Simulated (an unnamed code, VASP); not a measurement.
# Two plane-wave programs on C

```
CELL_PARAMETERS angstrom
2.50301 0.00000 0.00000
-1.25150 2.16767 0.00000
0.00000 0.00000 4.23139
ATOMIC_POSITIONS crystal
C 0.33333 0.66667 0.99957
C 0.66667 0.33333 0.49957
C 0.33333 0.66667 0.37443
C 0.66667 0.33333 0.87443
```

Change from the starting cell: strained cell.

Alike in both runs: functional r2SCAN; k mesh 9 × 9 × 6; occupations gaussian, width 0.02 eV; no spin polarisation.

The unnamed code relaxed the structure, and its values are those at the end. VASP's run is a single point on that final structure, the one shown.

|  | VASP | unnamed code |
| --- | --- | --- |
| version | VASP 6.6.1 | unnamed code |
| potentials or method | VASP PAW PBE potentials, release 64 (C_h) | scalar-relativistic, plane waves, PAW |
| plane-wave cutoff (eV) | 1430 | 500 |
| valence electrons in the cell | 16 | 16 |

The unnamed code gave:

| Property | Result |
| --- | --- |
| gap on the k mesh at the Fermi level (eV) | 3.67 |
| least direct gap on the mesh (eV) | 5.15 |
| pressure (GPa) | -6.3 |

Task: Which values does VASP return?

Result: gap on the k mesh at the Fermi level (eV): 3.66; least direct gap on the mesh (eV): 5.15; pressure (GPa): -6.9.

VASP's potentials were made for PBE, not for r2SCAN. The functional is the same, so the differences come from potentials, cutoffs and numerics. The unnamed code's warnings: stress scf threshold loose.

Run times:

- unnamed code: 1.8 s of wall time on 4 threads of an Intel Xeon Platinum 8488C (Sapphire Rapids), started by `dft run input.yaml --threads 4 --pin off --max-ram 10240MiB --backend cpu --events-out ev --progress --plain --runs-dir out`.

Each time is that of a single run on a shared host, so it is rough. The unnamed code's time covers its whole relaxation, of 2 steps. The unnamed code was a development build. These times show the scale of the cost.
